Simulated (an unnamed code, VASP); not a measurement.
Be2H: VASP beside the unnamed code

File INCAR:

```
SYSTEM = Be2H
ALGO     = Normal         ! electronic algorithm
EDIFF    = 1E-6           ! SCF threshold, eV
EDIFFG   = -0.01          ! ionic threshold
ENCUT    = 600            ! plane-wave cutoff, eV
GGA      = PE             ! functional
IBRION   = 2              ! ionic algorithm
ISIF     = 3              ! what is computed and relaxed
ISMEAR   = 0              ! smearing method
LASPH    = .TRUE.         ! aspherical terms in the spheres
LCHARG   = .FALSE.        ! write CHGCAR
LREAL    = .FALSE.        ! projectors in reciprocal space
LWAVE    = .FALSE.        ! write WAVECAR
NELM     = 60             ! most SCF steps
NSW      = 100            ! ionic steps
PREC     = Accurate       ! precision mode
SIGMA    = 0.1            ! smearing width, eV
```

KPOINTS

```
k-points
0
G
  12 12 6
  0 0 0
```

The input POSCAR:

```
Be2H
1.0
    4.2665812837      0.0000000000      0.0000000000
   -2.1332906418      3.6949677790      0.0000000000
    0.0000000000      0.0000000000      8.0466584039
Be H
4 2
Direct
    0.5000000000      0.0000000000      0.0000000000
    0.0000000000      0.5000000000      0.0000000000
    0.5000000000      0.5000000000      0.0000000000
    0.0000000000      0.0000000000      0.0000000000
    0.0000000000      0.0000000000      0.4533353133
    0.0000000000      0.0000000000      0.5466646867
```

Input for the unnamed code:

```yaml
crystal:
  lattice:
    - [4.2665812837, 0.0, 0.0]
    - [-2.1332906418, 3.694967779, 0.0]
    - [0.0, 0.0, 8.0466584039]
  atoms:
    - { symbol: Be, position: [0.5, 0.0, 0.0] }
    - { symbol: Be, position: [0.0, 0.5, 0.0] }
    - { symbol: Be, position: [0.5, 0.5, 0.0] }
    - { symbol: Be, position: [0.0, 0.0, 0.0] }
    - { symbol: H, position: [0.0, 0.0, 0.4533353133] }
    - { symbol: H, position: [0.0, 0.0, 0.5466646867] }
basis:
  ecutwfc: 420
kpoints:
  mp_grid: { grid: [12, 12, 6] }
hamiltonian:
  xc: pbe
scf:
  occupations: { method: gaussian, width: 0.1 }
output:
  forces: true
  stress: true
  eigenvalues: true
relax:
  adjacent_minimum: "off"
  f_tol: 0.01
  max_steps: 80
  cell: { stress_tol: 0.05 }
```

Alike in both runs: task relaxation of cell and atoms; functional PBE; k mesh 12 × 12 × 6; occupations gaussian, width 0.1 eV; no spin polarisation.

```csv
,VASP,unnamed code
version,VASP 6.6.1,unnamed code
potentials or method,"VASP PAW PBE potentials, release 64 (Be, H)","scalar-relativistic, plane waves, PAW"
plane-wave cutoff (eV),600,420
valence electrons in the cell,10,10
```

```csv
,VASP,unnamed code,unnamed code less VASP
"gap on the k mesh at the Fermi level, each at its own relaxed structure (eV)",none,none,-
relaxed volume (Å³/atom),21.15,21.14,-0.005
relaxed length of the cell vector where the two differ most in proportion (Å),4.267,4.267,-0.0005
```

A gap of «none» marks a metal or a gap that the smearing closes.

Time and hardware:

|  | VASP | unnamed code |
| --- | --- | --- |
| wall time | not given | 28 s |
| run on | 1 core | 1 thread |
| processor | Intel Xeon 8259CL | Arm Neoverse N1 |
| launch command | `mpirun -np 1 vasp_std > vasp.out` | `dft run input.yaml --threads 1 --pin off --max-ram 2560MiB --backend cpu --events-out ev --progress --plain --runs-dir out` |

Each run was timed once on a host shared with other jobs, which can slow it. The unnamed code's time covers its whole relaxation, of 2 steps. The unnamed code was a development build. These times show the scale of the cost.
